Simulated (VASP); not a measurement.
The system is SbP, a slab with vacuum.

```xyz
4
Lattice="4.7330 0.0000 0.0000 0.0000 3.8016 0.0000 0.0000 0.0000 29.4362" Properties=species:S:1:pos:R:3 pbc="T T T"
P     0.1977    0.0000   10.5789
P     4.5353    0.0000    8.4211
Sb    1.9061    1.9008   10.8767
Sb    2.8269    1.9008    8.1233
```

Base run:

* Program: VASP 6.6.1
* Functional: LDA
* Potentials or basis: VASP PAW LDA potentials, release 64 (P, Sb)
* Cutoff: 400 eV
* k mesh: 6 × 6 × 1
* Occupations: gaussian, width 0.01 eV
* Spin: no spin polarisation

Its results: band gap on the k mesh 0.62 eV (least direct gap 0.93 eV); largest force 0.184 eV/Å.

Question: The run is repeated on the same cell with these changes: functional from LDA to PBE; potentials or basis from VASP PAW LDA potentials, release 64 (P, Sb) to VASP PAW PBE potentials, release 64 (P, Sb). What comes out?

Answer: Band gap on the k mesh 0.68 eV (least direct gap 1.00 eV); largest force 0.310 eV/Å.

Caveats: semilocal functionals underestimate gaps, and a narrow one can read as zero; spin-orbit coupling is left out, which moves the levels of the heavy elements.

A k mesh can miss the band edges.

Wall-clock times with 4 atoms in the input: PBE single point, 3.7 min; LDA single point, 4 min. They ran on one MPI rank of Intel Xeon (Emerald Rapids). Launch command: `mpirun -np 1 vasp_std > vasp.out`. This isn't a like-for-like benchmark. The hosts were shared with other jobs, which can slow a run.
